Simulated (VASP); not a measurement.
# Si6O11 (a cell with a defect) in VASP: a series of runs

Runs on Si6O11 (a cell with a defect). Level: PBE. Tasks: single point.

All numbers are computed with VASP 6.6.1; they aren't measurements. Logs are shortened: lines on timing, memory, paths and dates and some standing lists are left out, and cuts for length are marked.

### Step 1. The cell of the first run

The cell holds a defect, 17 atoms: a = 5.021 Å, b = 5.509 Å, c = 8.696 Å, α = 90.00°, β = 90.00°, γ = 90.00°.

### Step 2. Single point, PBE

INCAR

```
SYSTEM = Si6O11
PREC = Accurate
ENCUT = 520
EDIFF = 1E-6
ISMEAR = 0
SIGMA = 0.05
LREAL = Auto
LASPH = .TRUE.
NELM = 100
ALGO = Normal
ISIF = 2
LWAVE = .FALSE.
LCHARG = .FALSE.
GGA = PE
NELECT = 88.0
NBANDS = 59
```

KPOINTS

```
regular mesh
0
G
  4 4 2
  0 0 0
```

POSCAR

```
Si6O11
1.0
   -2.5103274377      4.3480146658      0.0000000000
    0.0000000000      0.0000000000      5.5092660079
    7.5309823132      4.3480146658      0.0000000000
Si O
6 11
Direct
    0.7617495765      0.3333333333      0.2382504235
    0.2617495765      0.3333333333      0.7382504235
    0.9765008470      0.6666666667      0.5000000000
    0.4765008470      0.6666666667      0.0000000000
    0.2617495765      0.0000000000      0.2617495765
    0.7617495765      0.0000000000      0.7617495765
    0.0486521033      0.2055717715      0.2072260374
    0.5486521033      0.2055717715      0.7072260374
    0.7865130045      0.5389051049      0.3720609296
    0.2865130045      0.5389051049      0.8720609296
    0.6648348922      0.8722384382      0.9207130329
    0.2865130045      0.7944282285      0.1279390704
    0.7865130045      0.7944282285      0.6279390704
    0.6648348922      0.4610948951      0.0792869671
    0.1648348922      0.4610948951      0.5792869671
    0.1449466493     -0.0437101006      0.3786289129
    0.0486521033      0.1277615618      0.7927739626
```

Potentials or basis: VASP PAW PBE potentials, release 64 (Si, O).

Command:

```sh
$ cat potpaw_PBE.64/Si/POTCAR potpaw_PBE.64/O/POTCAR > POTCAR
$ mpirun -np 1 vasp_std > vasp.out
```

OUTCAR:

```text
SYSTEM = Si6O11
   PREC = Accurate
   ENCUT = 520
   EDIFF = 1E-6
   ISMEAR = 0
   LREAL = Auto
   LASPH = .TRUE.
   NELM = 100
   ISIF = 2
   GGA = PE
   NELECT = 88.0

 ion  position               nearest neighbor table
   1  0.762  0.333  0.238-  14 1.63   7 1.63   9 1.63   5 3.12   5 3.12   3 3.12   4 3.12
   2  0.262  0.333  0.738-  15 1.63   8 1.63  17 1.63  10 1.63   6 3.12   6 3.12   4 3.12   3 3.12

   3  0.977  0.667  0.500-  13 1.63   9 1.63  15 1.63  16 2.09   5 3.12   6 3.12   1 3.12   2 3.12

   4  0.477  0.667  0.000-  12 1.63  10 1.63  11 1.63  14 1.63   6 3.12   5 3.12   2 3.12   1 3.12

   5  0.262  0.000  0.262-  16 1.20  12 1.63   7 1.63   3 3.12   4 3.12   1 3.12   1 3.12
   6  0.762  0.000  0.762-  11 1.63  17 1.63  13 1.63   8 1.63   4 3.12   3 3.12   2 3.12   2 3.12

   7  0.049  0.206  0.207-   1 1.63   5 1.63
   8  0.549  0.206  0.707-   2 1.63   6 1.63
   9  0.787  0.539  0.372-   3 1.63   1 1.63
  10  0.287  0.539  0.872-   4 1.63   2 1.63
  11  0.665  0.872  0.921-   6 1.63   4 1.63
  12  0.287  0.794  0.128-   4 1.63   5 1.63
  13  0.787  0.794  0.628-   3 1.63   6 1.63
  14  0.665  0.461  0.079-   1 1.63   4 1.63
  15  0.165  0.461  0.579-   2 1.63   3 1.63
  16  0.145  0.956  0.379-   5 1.20   3 2.09
  17  0.049  0.128  0.793-   6 1.63   2 1.63

 -----------------------------------------------------------------------------
|                                                                             |
|           W    W    AA    RRRRR   N    N  II  N    N   GGGG   !!!           |
|           W    W   A  A   R    R  NN   N  II  NN   N  G    G  !!!           |
|           W    W  A    A  R    R  N N  N  II  N N  N  G       !!!           |
|           W WW W  AAAAAA  RRRRR   N  N N  II  N  N N  G  GGG   !            |
|           WW  WW  A    A  R   R   N   NN  II  N   NN  G    G                |
|           W    W  A    A  R    R  N    N  II  N    N   GGGG   !!!           |
|                                                                             |
|     The distance between some ions is very small. Please check the          |
|     nearest-neighbor list in the OUTCAR file.                               |
|     I HOPE YOU KNOW WHAT YOU ARE DOING!                                     |
|                                                                             |
 -----------------------------------------------------------------------------

  LATTYP: Found a simple orthorhombic cell.
 ALAT       =     5.0206548755
 B/A-ratio  =     1.0973201992
 C/A-ratio  =     1.7320508076

  Lattice vectors:

 A1 = (  -2.5103274377,   4.3480146658,   0.0000000000)
 A2 = (   0.0000000000,   0.0000000000,   5.5092660079)
 A3 = (   7.5309823132,   4.3480146658,   0.0000000000)

Analysis of symmetry for initial positions (statically):
=====================================================================
 Subroutine PRICEL returns:
 Original cell was already a primitive cell.

 Routine SETGRP: Setting up the symmetry group for a
 simple orthorhombic supercell.

 Subroutine GETGRP returns: Found  1 space group operations
 (whereof  1 operations were pure point group operations)
 out of a pool of  8 trial point group operations.

The static configuration has the point symmetry C_1 .

Analysis of symmetry for dynamics (positions and initial velocities):
=====================================================================
 Subroutine PRICEL returns:
 Original cell was already a primitive cell.

 Routine SETGRP: Setting up the symmetry group for a
 simple orthorhombic supercell.

 Subroutine GETGRP returns: Found  1 space group operations
 (whereof  1 operations were pure point group operations)
 out of a pool of  8 trial point group operations.

The dynamic configuration has the point symmetry C_1 .

 Subroutine INISYM returns: Found  1 space group operations
 (whereof  1 operations are pure point group operations),
 and found     1 'primitive' translations

----------------------------------------------------------------------------------------

                                     Primitive cell

  volume of cell :     240.5332

  direct lattice vectors                    reciprocal lattice vectors
    -2.510327438  4.348014666  0.000000000    -0.099588602  0.172492518  0.000000000
     0.000000000  0.000000000  5.509266008     0.000000000  0.000000000  0.181512383
     7.530982313  4.348014666  0.000000000     0.099588602  0.057497506  0.000000000

  length of vectors
     5.020654875  5.509266008  8.696029332     0.199177204  0.181512383  0.114995012

  position of ions in fractional coordinates (direct lattice)
     0.761749577  0.333333333  0.238250423
     0.261749577  0.333333333  0.738250423
     0.976500847  0.666666667  0.500000000
     0.476500847  0.666666667  0.000000000
     0.261749577  0.000000000  0.261749577
     0.761749577  0.000000000  0.761749577
[... 9 lines left out ...]
     0.144946649  0.956289899  0.378628913
     0.048652103  0.127761562  0.792773963

  ion indices of the primitive-cell ions
   primitive index   ion index
                 1           1
                 2           2
                 3           3
                 4           4
                 5           5
                 6           6
[... 9 lines left out ...]
                16          16
                17          17

----------------------------------------------------------------------------------------

 KPOINTS: regular mesh

Automatic generation of k-mesh.
 Grid dimensions read from file:
 generate k-points for:    4    4    2

 Generating k-lattice:

  Cartesian coordinates                     Fractional coordinates (reciprocal lattice)
    -0.024897150  0.043123130  0.000000000     0.250000000  0.000000000  0.000000000
     0.000000000  0.000000000  0.045378096     0.000000000  0.250000000  0.000000000
     0.049794301  0.028748753  0.000000000     0.000000000  0.000000000  0.500000000

  Length of vectors
     0.049794301  0.045378096  0.057497506

  Shift w.r.t. Gamma in fractional coordinates (k-lattice)
     0.000000000  0.000000000  0.000000000

 Subroutine IBZKPT returns following result:
 ===========================================

 Found     20 irreducible k-points:

 Following reciprocal coordinates:
            Coordinates               Weight
  0.000000  0.000000  0.000000      1.000000
  0.250000  0.000000  0.000000      2.000000
  0.500000  0.000000  0.000000      1.000000
  0.000000  0.250000  0.000000      2.000000
  0.250000  0.250000  0.000000      2.000000
  0.250000 -0.250000  0.000000      2.000000
[... 12 lines left out ...]
  0.250000  0.500000  0.500000      2.000000
  0.500000  0.500000  0.500000      1.000000
   k-points           NKPTS =     20   k-points in BZ     NKDIM =     20   number of bands    NBANDS=     59
   number of dos      NEDOS =    301   number of ions     NIONS =     17
   total plane-waves  NPLWV = 117600
   dimension x,y,z NGX =    40 NGY =   42 NGZ =   70
   dimension x,y,z NGXF=    80 NGYF=   84 NGZF=  140
   ions per type =               6  11
   NGX,Y,Z   is equivalent  to a cutoff of  13.24, 12.67, 13.38 a.u.
   NGXF,Y,Z  is equivalent  to a cutoff of  26.49, 25.35, 26.76 a.u.
 SYSTEM =  Si6O11
   PREC   = accura    normal or accurate (medium, high low for compatibility)
   ISTART =      0    job   : 0-new  1-cont  2-samecut
   ICHARG =      2    charge: 1-file 2-atom 10-const
   ISPIN  =      1    spin polarized calculation?
   LNONCOLLINEAR =      F non collinear calculations
   LSORBIT =      F    spin-orbit coupling
   LASPH  =      T    aspherical Exc in radial PAW
   ENCUT  =  520.0 eV  38.22 Ry    6.18 a.u.   9.34 10.24 16.17*2*pi/ulx,y,z
   NELM   =    100;   NELMIN=  2; NELMDL= -5     # of ELM steps
   EDIFF  = 0.1E-05   stopping-criterion for ELM
   LREAL  =      T    real-space projection
   EDIFFG = 0.1E-04   stopping-criterion for IOM
   NSW    =      0    number of steps for IOM
   IBRION =     -1    ionic relax: 0-MD 1-quasi-New 2-CG
   NFREE  =      0    steps in history (QN), initial steepest desc. (CG)
   ISIF   =      2    stress and relaxation
   ISYM   =      2    0-nonsym 1-usesym 2-fastsym
   POTIM  = 0.5000    time-step for ionic-motion
   TEBEG  =    0.0;   TEEND  =   0.0 temperature during run
   PSTRESS=    0.0 pullay stress
   NELECT =      88.0000    total number of electrons
   NUPDOWN=      -1.0000    fix difference up-down
   EMIN   =  10.00;   EMAX   =-10.00  energy-range for DOS
   EFERMI =   0.00;   METHOD = LEGACY
   ISMEAR =     0;   SIGMA  =   0.05  broadening in eV -4-tet -1-fermi 0-gaus
   EFERMI_NEDOS =   21; number of points for ismear=-14 and -15
   IALGO  =     38    algorithm
   IMIX   =      4    mixing-type and parameters
     AMIX     =   0.40;   BMIX     =  1.00
     AMIX_MAG =   1.60;   BMIX_MAG =  1.00
  volume/ion in A,a.u.               =      14.15        95.48
  Fermi-wavevector in a.u.,A,eV,Ry     =   1.170875  2.212634 18.652897  1.370949
  Thomas-Fermi vector in A             =   2.307327
   LORBIT       =      0    0 simple, 1 ext, 2 COOP (PROOUT), +10 PAW based schemes
   GGA     = PE    functional components
   LHFCALC =     F    Hartree Fock is set to
   AEXX    =    0.0000 exact exchange contribution
   IVDW    =     0    specifies the selected vdW correction
   LEPSILON=     F    determine dielectric tensor
   LRPA    =     F    only Hartree local field effects (RPA)
 non-spin polarized calculation
 Gauss-broadening in eV      SIGMA  =   0.05
  energy-cutoff  :      520.00
  volume of cell :      240.53
 maximum number of plane-waves:      6512
 NGX is ok and might be reduce to    40

 number of electron      87.9999990 magnetization

 Free energy of the ion-electron system (eV)
  ---------------------------------------------------
  ext. energy  EPLUGINS =         0.00000000
  ---------------------------------------------------
  free energy    TOTEN  =      -125.27164671 eV

  energy without entropy =     -125.26031077  energy(sigma->0) =     -125.26597874

 E-fermi :   0.5583     XC(G=0):  -8.5412

 val. band max:        0.5388313454   @ k =   0.0000   0.5000   0.5000
 cond. band min:       0.5851333606   @ k =   0.0000   0.2500   0.5000
 fundamental gap:      0.0463020153
 Fermi energy:         0.5583441476

 k-point     1 :       0.0000    0.0000    0.0000
  band No.  band energies     occupation
      1     -19.6315      2.00000
      2     -18.5663      2.00000
      3     -18.1466      2.00000
      4     -18.1132      2.00000
      5     -17.5177      2.00000
      6     -17.2977      2.00000
[... 48 lines left out ...]
     55      10.1847      0.00000
     56      10.5329      0.00000

 k-point     2 :       0.2500    0.0000    0.0000
  band No.  band energies     occupation
      1     -19.6130      2.00000
      2     -18.5714      2.00000
      3     -18.1798      2.00000
      4     -17.9718      2.00000
      5     -17.5245      2.00000
      6     -17.3280      2.00000
[... 48 lines left out ...]
     55      10.2799      0.00000
     56      10.5485      0.00000

 k-point     3 :       0.5000    0.0000    0.0000
  band No.  band energies     occupation
      1     -19.5937      2.00000
      2     -18.5864      2.00000
      3     -18.1560      2.00000
      4     -17.8005      2.00000
      5     -17.5781      2.00000
      6     -17.4916      2.00000
[... 936 lines left out ...]
 k-point    19 :       0.2500    0.5000    0.5000
  band No.  band energies     occupation
      1     -19.5674      2.00000
      2     -18.6035      2.00000
      3     -18.2148      2.00000
      4     -17.9109      2.00000
      5     -17.5723      2.00000
      6     -17.4117      2.00000
[... 48 lines left out ...]
     55      10.0965      0.00000
     56      10.5019      0.00000

 k-point    20 :       0.5000    0.5000    0.5000
  band No.  band energies     occupation
      1     -19.5691      2.00000
      2     -18.5851      2.00000
      3     -18.1755      2.00000
      4     -17.7701      2.00000
      5     -17.5859      2.00000
      6     -17.5048      2.00000
[... 48 lines left out ...]
     55      10.3166      0.00000
     56      10.6559      0.00000
 [bands above 56 left out]

------------------------ aborting loop because EDIFF is reached ----------------------------------------

  FORCE on cell =-STRESS in cart. coord.  units (eV):
  Direction    XX          YY          ZZ          XY          YZ          ZX
  --------------------------------------------------------------------------------------
  -------------------------------------------------------------------------------------
  Total       33.8465028    -15.4918663    -15.7350018      4.1877395     -5.1615711     -8.5080423
  in kB      225.4495004   -103.1903813   -104.8098919     27.8942783    -34.3809119    -56.6715533
  external PRESSURE =       5.8164091 kB  Pullay stress =       0.0000000 kB

 VOLUME and BASIS-vectors are now :
 -----------------------------------------------------------------------------
  energy-cutoff  :      520.00
  volume of cell :      240.53
      direct lattice vectors                 reciprocal lattice vectors
    -2.510327438  4.348014666  0.000000000    -0.099588602  0.172492518  0.000000000
     0.000000000  0.000000000  5.509266008     0.000000000  0.000000000  0.181512383
     7.530982313  4.348014666  0.000000000     0.099588602  0.057497506  0.000000000

 POSITION                                       TOTAL-FORCE (eV/Angst)
 -----------------------------------------------------------------------------------
     -0.11798      4.34801      1.83642        -2.264911      1.504716      2.088829
      4.90267      4.34801      1.83642         0.420855      0.335360      0.008849
      1.31415      6.41985      3.67284         0.977035      0.691407      0.681261
     -1.19617      2.07183      3.67284        -1.311973     -1.123302      0.443426
      1.31415      2.27618      0.00000       -42.107322     -3.173353      7.923649
      3.82448      6.62420      0.00000         0.191034      0.260119      0.216938
[... 9 lines left out ...]
      2.48758      2.27651      5.26846        46.736996      3.300838    -14.148378
      5.84823      3.65853      0.70387        -0.129889      0.052035      0.077291
 -----------------------------------------------------------------------------------
    total drift:                                0.005445     -0.007788     -0.003853

  FREE ENERGIE OF THE ION-ELECTRON SYSTEM (eV)
  ---------------------------------------------------
  free  energy   TOTEN  =      -125.2716467121 eV

  energy  without entropy=     -125.2603107743  energy(sigma->0) =     -125.26597874
```

Wall time 19 min (1 thread of Intel Xeon 8259CL, shared host); peak memory 0.39 GiB.

Results:

```
Free energy   : -125.2716 eV
Largest force : 48.943 eV/Å
```

Forces in eV/Å, atoms in the order of the input:
```
Si   -2.265   1.505   2.089
Si    0.421   0.335   0.009
Si    0.977   0.691   0.681
Si   -1.312  -1.123   0.443
Si  -42.107  -3.173   7.924
Si    0.191   0.260   0.217
O    -1.645  -2.303   2.525
O    -0.139  -0.060  -0.088
O    -0.162  -0.545  -0.114
O     0.216   0.190   0.110
O     0.469   0.121  -0.337
O     0.244   1.014   0.795
O    -1.254  -0.037  -0.115
O     0.873   0.620  -1.304
O    -1.113  -0.847   1.236
O    46.737   3.301 -14.148
O    -0.130   0.052   0.077
```

Caveat: the k points lie up to 0.36 Å⁻¹ apart; the cell carries a net charge on a neutralising background, which shifts energy and pressure; the cell differs from its parent crystal (atoms taken out, atom 16 moved 0.875 of the way to it and -0.500 Å across, host rigid); the cell is charged against a uniform background, so pressure and absolute levels hang on convention; atoms lie so close that the PAW spheres overlap strongly, which falsifies energies and pressures.

(Part 1 of 2 ends here.)
